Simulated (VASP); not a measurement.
# MoS2 (P6_3/mmc) in VASP: a series of runs, part 3 of 3

VASP 6.6.1. Earlier steps stand in the parts before.

## Step 5: Single point, PBEsol (19.20 Å³/atom)

This run uses another cell than the first one, of 19.20 Å³/atom.

INCAR reads:

```
ALGO = Normal
EDIFF = 1E-7
ENCUT = 520
GGA = PS
ISIF = 2
ISMEAR = 1
LASPH = T
LCHARG = F
LREAL = F
LWAVE = F
NBANDS = 35
NELM = 100
PREC = Accurate
SIGMA = 0.152
```

KPOINTS reads:

```
k-points
0
Gamma
  12 12 4
```

POSCAR reads:

```
MoS2
1.0
    3.2153055338      0.0000000000      0.0000000000
   -1.6076527669      2.7845362732      0.0000000000
    0.0000000000      0.0000000000     12.8649910268
Mo S
2 4
Direct
    0.3333333333      0.6666666667      0.2500000000
    0.6666666667      0.3333333333      0.7500000000
    0.3333333333      0.6666666667      0.6259932117
    0.6666666667      0.3333333333      0.1259932117
    0.3333333333      0.6666666667      0.8740067883
    0.6666666667      0.3333333333      0.3740067883
```

Potentials or basis: VASP PAW PBE potentials, release 64 (Mo_sv, S).

The run is started by

```
> cat potpaw_PBE.64/Mo_sv/POTCAR potpaw_PBE.64/S/POTCAR > POTCAR
> mpirun -np 1 vasp_std > vasp.out
```

OUTCAR:

```text
EDIFF = 1E-7
   ENCUT = 520
   GGA = PS
   ISIF = 2
   ISMEAR = 1
   LASPH = T
   LREAL = F
   NELM = 100
   PREC = Accurate

 ion  position               nearest neighbor table
   1  0.333  0.667  0.250-   4 2.45   6 2.45   4 2.45   6 2.45   4 2.45   6 2.45
   2  0.667  0.333  0.750-   3 2.45   5 2.45   3 2.45   5 2.45   3 2.45   5 2.45
   3  0.333  0.667  0.626-   2 2.45   2 2.45   2 2.45
   4  0.667  0.333  0.126-   1 2.45   1 2.45   1 2.45
   5  0.333  0.667  0.874-   2 2.45   2 2.45   2 2.45
   6  0.667  0.333  0.374-   1 2.45   1 2.45   1 2.45

  LATTYP: Found a hexagonal cell.
 ALAT       =     3.2153055338
 C/A-ratio  =     4.0011721721

  Lattice vectors:

 A1 = (   3.2153055338,   0.0000000000,   0.0000000000)
 A2 = (  -1.6076527669,   2.7845362732,   0.0000000000)
 A3 = (   0.0000000000,   0.0000000000,  12.8649910268)

Analysis of symmetry for initial positions (statically):
=====================================================================
 Subroutine PRICEL returns:
 Original cell was already a primitive cell.

 Routine SETGRP: Setting up the symmetry group for a
 hexagonal supercell.

 Subroutine GETGRP returns: Found 24 space group operations
 (whereof 12 operations were pure point group operations)
 out of a pool of 24 trial point group operations.

The static configuration has the point symmetry D_3d.
 The point group associated with its full space group is D_6h.

Analysis of symmetry for dynamics (positions and initial velocities):
=====================================================================
 Subroutine PRICEL returns:
 Original cell was already a primitive cell.

 Routine SETGRP: Setting up the symmetry group for a
 hexagonal supercell.

 Subroutine GETGRP returns: Found 24 space group operations
 (whereof 12 operations were pure point group operations)
 out of a pool of 24 trial point group operations.

The dynamic configuration has the point symmetry D_3d.
 The point group associated with its full space group is D_6h.

 Subroutine INISYM returns: Found 24 space group operations
 (whereof 12 operations are pure point group operations),
 and found     1 'primitive' translations

----------------------------------------------------------------------------------------

                                     Primitive cell

  volume of cell :     115.1820

  direct lattice vectors                    reciprocal lattice vectors
     3.215305534  0.000000000  0.000000000     0.311012434  0.179563112  0.000000000
    -1.607652767  2.784536273  0.000000000     0.000000000  0.359126225  0.000000000
     0.000000000  0.000000000 12.864991027     0.000000000  0.000000000  0.077730330

  length of vectors
     3.215305534  3.215305534 12.864991027     0.359126225  0.359126225  0.077730330

  position of ions in fractional coordinates (direct lattice)
     0.333333333  0.666666667  0.250000000
     0.666666667  0.333333333  0.750000000
     0.333333333  0.666666667  0.625993212
     0.666666667  0.333333333  0.125993212
     0.333333333  0.666666667  0.874006788
     0.666666667  0.333333333  0.374006788

  ion indices of the primitive-cell ions
   primitive index   ion index
                 1           1
                 2           2
                 3           3
                 4           4
[... 33 lines left out ...]
  0.166667  0.000000  0.000000      6.000000
  0.250000  0.000000  0.000000      6.000000
  0.333333  0.000000  0.000000      6.000000
  0.416667  0.000000  0.000000      6.000000
[... 16 lines left out ...]
  0.250000  0.000000  0.250000     12.000000
  0.333333  0.000000  0.250000     12.000000
 [... further k-points ...]
   k-points           NKPTS =     57   k-points in BZ     NKDIM =     57   number of bands    NBANDS=     35
   number of dos      NEDOS =    301   number of ions     NIONS =      6
   total plane-waves  NPLWV =  55296
   dimension x,y,z NGX =    24 NGY =   24 NGZ =   96
   dimension x,y,z NGXF=    48 NGYF=   48 NGZF=  192
   ions per type =               2   4
   NGX,Y,Z   is equivalent  to a cutoff of  12.41, 12.41, 12.41 a.u.
   NGXF,Y,Z  is equivalent  to a cutoff of  24.82, 24.82, 24.81 a.u.
 SYSTEM =  unknown system
   PREC   = accura    normal or accurate (medium, high low for compatibility)
   ISTART =      0    job   : 0-new  1-cont  2-samecut
   ICHARG =      2    charge: 1-file 2-atom 10-const
   ISPIN  =      1    spin polarized calculation?
   LNONCOLLINEAR =      F non collinear calculations
   LSORBIT =      F    spin-orbit coupling
   LASPH  =      T    aspherical Exc in radial PAW
   ENCUT  =  520.0 eV  38.22 Ry    6.18 a.u.   5.98  5.98 23.92*2*pi/ulx,y,z
   NELM   =    100;   NELMIN=  2; NELMDL= -5     # of ELM steps
   EDIFF  = 0.1E-06   stopping-criterion for ELM
   LREAL  =      F    real-space projection
   EDIFFG = 0.1E-05   stopping-criterion for IOM
   NSW    =      0    number of steps for IOM
   IBRION =     -1    ionic relax: 0-MD 1-quasi-New 2-CG
   NFREE  =      0    steps in history (QN), initial steepest desc. (CG)
   ISIF   =      2    stress and relaxation
   ISYM   =      2    0-nonsym 1-usesym 2-fastsym
   POTIM  = 0.5000    time-step for ionic-motion
   TEBEG  =    0.0;   TEEND  =   0.0 temperature during run
   PSTRESS=    0.0 pullay stress
   NELECT =      52.0000    total number of electrons
   NUPDOWN=      -1.0000    fix difference up-down
   EMIN   =  10.00;   EMAX   =-10.00  energy-range for DOS
   EFERMI =   0.00;   METHOD = LEGACY
   ISMEAR =     1;   SIGMA  =   0.15  broadening in eV -4-tet -1-fermi 0-gaus
   EFERMI_NEDOS =   21; number of points for ismear=-14 and -15
   IALGO  =     38    algorithm
   IMIX   =      4    mixing-type and parameters
     AMIX     =   0.40;   BMIX     =  1.00
     AMIX_MAG =   1.60;   BMIX_MAG =  1.00
  volume/ion in A,a.u.               =      19.20       129.55
  Fermi-wavevector in a.u.,A,eV,Ry     =   1.255879  2.373267 21.459539  1.577232
  Thomas-Fermi vector in A             =   2.389614
   LORBIT       =      0    0 simple, 1 ext, 2 COOP (PROOUT), +10 PAW based schemes
   GGA     = PS    functional components
   LHFCALC =     F    Hartree Fock is set to
   AEXX    =    0.0000 exact exchange contribution
   IVDW    =     0    specifies the selected vdW correction
   LEPSILON=     F    determine dielectric tensor
   LRPA    =     F    only Hartree local field effects (RPA)
 non-spin polarized calculation
 Methfessel and Paxton  Order N= 1 SIGMA  =   0.15
  energy-cutoff  :      520.00
  volume of cell :      115.18
 maximum number of plane-waves:      3156
 NGX is ok and might be reduce to    24

 number of electron      52.0000002 magnetization

 Free energy of the ion-electron system (eV)
  ---------------------------------------------------
  ext. energy  EPLUGINS =         0.00000000
  ---------------------------------------------------
  free energy    TOTEN  =       -46.67355371 eV

  energy without entropy =      -46.67403991  energy(sigma->0) =      -46.67371578

 E-fermi :   6.3803     XC(G=0): -10.5894

 val. band max:        6.3590380260   @ k =   0.0000   0.0000   0.0000
 cond. band min:       7.3782908506   @ k =   0.1667   0.1667   0.0000
 fundamental gap:      1.0192528246
 Fermi energy:         6.3803482415

 k-point     1 :       0.0000    0.0000    0.0000
  band No.  band energies     occupation
      1     -54.9393      2.00000
      2     -54.9393      2.00000
      3     -29.0838      2.00000
      4     -29.0837      2.00000
      5     -28.8967      2.00000
      6     -28.8967      2.00000
[... 901 lines left out ...]
     34       9.8316      0.00000
     35      13.0084      0.00000

 [... further k-points ...]

------------------------ aborting loop because EDIFF is reached ----------------------------------------

  FORCE on cell =-STRESS in cart. coord.  units (eV):
  Direction    XX          YY          ZZ          XY          YZ          ZX
  --------------------------------------------------------------------------------------
  -------------------------------------------------------------------------------------
  Total       -6.3609824     -6.3609824     -7.0154261     -0.0000000      0.0000000      0.0000000
  in kB      -88.4810281    -88.4810281    -97.5843161     -0.0000000      0.0000000      0.0000000
  external PRESSURE =     -91.5154574 kB  Pullay stress =       0.0000000 kB

 VOLUME and BASIS-vectors are now :
 -----------------------------------------------------------------------------
  energy-cutoff  :      520.00
  volume of cell :      115.18
      direct lattice vectors                 reciprocal lattice vectors
     3.215305534  0.000000000  0.000000000     0.311012434  0.179563112  0.000000000
    -1.607652767  2.784536273  0.000000000     0.000000000  0.359126225  0.000000000
     0.000000000  0.000000000 12.864991027     0.000000000  0.000000000  0.077730330

 POSITION                                       TOTAL-FORCE (eV/Angst)
 -----------------------------------------------------------------------------------
     -0.00000      1.85636      3.21625        -0.000000      0.000000      0.000000
      1.60765      0.92818      9.64874         0.000000     -0.000000      0.000000
     -0.00000      1.85636      8.05340        -0.000000      0.000000      1.055650
      1.60765      0.92818      1.62090         0.000000     -0.000000      1.055650
     -0.00000      1.85636     11.24409        -0.000000      0.000000     -1.055650
      1.60765      0.92818      4.81159         0.000000     -0.000000     -1.055650
 -----------------------------------------------------------------------------------
    total drift:                               -0.000000      0.000000     -0.000000

  FREE ENERGIE OF THE ION-ELECTRON SYSTEM (eV)
  ---------------------------------------------------
  free  energy   TOTEN  =       -46.6735537089 eV

  energy  without entropy=      -46.6740399091  energy(sigma->0) =      -46.67371578
```

OSZICAR:

```text
N       E                     dE             d eps       ncg     rms          rms(c)
DAV:   1     0.429867900780E+03    0.42987E+03   -0.29098E+04  4438   0.140E+03
DAV:   2    -0.267444546783E+02   -0.45661E+03   -0.44187E+03  4839   0.358E+02
DAV:   3    -0.494055854361E+02   -0.22661E+02   -0.22204E+02  4915   0.722E+01
DAV:   4    -0.498690191284E+02   -0.46343E+00   -0.46231E+00  4766   0.105E+01
DAV:   5    -0.498782601383E+02   -0.92410E-02   -0.92392E-02  4726   0.149E+00    0.314E+01
DAV:   6    -0.476861510535E+02    0.21921E+01   -0.13801E+01  4345   0.234E+01    0.118E+01
DAV:   7    -0.471105326046E+02    0.57562E+00   -0.68554E+00  4265   0.157E+01    0.744E+00
DAV:   8    -0.466764711673E+02    0.43406E+00   -0.96968E-01  4321   0.643E+00    0.278E+00
DAV:   9    -0.466833403080E+02   -0.68691E-02   -0.12730E-01  4613   0.176E+00    0.123E+00
DAV:  10    -0.466737401405E+02    0.96002E-02   -0.36578E-02  4364   0.131E+00    0.409E-01
DAV:  11    -0.466737641120E+02   -0.23971E-04   -0.22027E-03  4359   0.248E-01    0.240E-01
DAV:  12    -0.466735644476E+02    0.19966E-03   -0.43590E-04  4480   0.117E-01    0.108E-01
DAV:  13    -0.466735492880E+02    0.15160E-04   -0.18850E-04  4555   0.737E-02    0.115E-02
DAV:  14    -0.466735528217E+02   -0.35337E-05   -0.95412E-06  4376   0.162E-02    0.157E-02
DAV:  15    -0.466735536256E+02   -0.80384E-06   -0.14130E-06  4149   0.611E-03    0.536E-03
DAV:  16    -0.466735537448E+02   -0.11925E-06   -0.41759E-07  4265   0.375E-03    0.266E-03
DAV:  17    -0.466735537089E+02    0.35886E-07   -0.61448E-08  2468   0.175E-03
   1 F= -.46673554E+02 E0= -.46673716E+02  d E =0.486200E-03
```

It took 6.9 min on 1 thread of Intel Xeon 8259CL, shared host; peak memory 0.34 GiB.

What came out:

| Item | Value |
| --- | --- |
| Free energy | -46.6736 eV |
| Pressure | -9.2 GPa |
| Largest force | 1.056 eV/Å |
| Band gap on the k mesh | 1.02 eV (least direct gap 1.59 eV) |

Forces on the atoms (eV/Å):
```
Mo   0.000  0.000  0.000
Mo   0.000  0.000  0.000
S    0.000  0.000  1.056
S    0.000  0.000  1.056
S    0.000  0.000 -1.056
S    0.000  0.000 -1.056
```

Stress tensor (GPa, compression positive):
```
-8.85  0.00  0.00
 0.00 -8.85  0.00
 0.00  0.00 -9.76
```

Caveat: the cell stands under tension; the PAW data sets were made with another functional, which shifts forces and pressure a little; this functional lacks dispersion, which binds layers or chains, so the pressure and a relaxed spacing across them are unreliable. A k mesh can miss the band edges.

## Step 6: Overview

| cell | smearing | gap on the mesh (eV) | pressure (GPa) | largest force (eV/Å) |
| --- | --- | --- | --- | --- |
| a = 3.191, b = 3.191, c = 12.768 Å, angles 90.0, 90.0, 120.0°, 6 atoms | methfessel-paxton 0.151 eV | 1.01 | -6.5 | 0.73 |
| a = 3.115, b = 3.115, c = 13.403 Å, angles 90.0, 90.0, 120.0°, 6 atoms | methfessel-paxton 0.167 eV | 1.16 | -7.0 | 1.59 |
| a = 3.063, b = 3.063, c = 14.176 Å, angles 90.0, 90.0, 120.0°, 6 atoms | methfessel-paxton 0.125 eV | 0.86 | -9.8 | 2.64 |
| a = 3.215, b = 3.215, c = 12.865 Å, angles 90.0, 90.0, 120.0°, 6 atoms | methfessel-paxton 0.152 eV | 1.02 | -9.2 | 1.06 |

Alike in all rows: task single point; level PBEsol; potentials or basis VASP PAW PBE potentials, release 64 (Mo_sv, S); no spin polarisation; k mesh 12 × 12 × 4; cutoff (eV) 520.

Caveats: the PAW data sets were made with another functional, which shifts forces and pressure a little; this functional lacks dispersion, which binds layers or chains, so the pressure and a relaxed spacing across them are unreliable; the cell stands under tension (at least some runs); the stress differs along the axes, from -16 to -3 GPa (at least some runs); the stress differs along the axes, from -27 to -1 GPa (at least some runs).

Absolute energies hang on the potentials; compare differences alone.
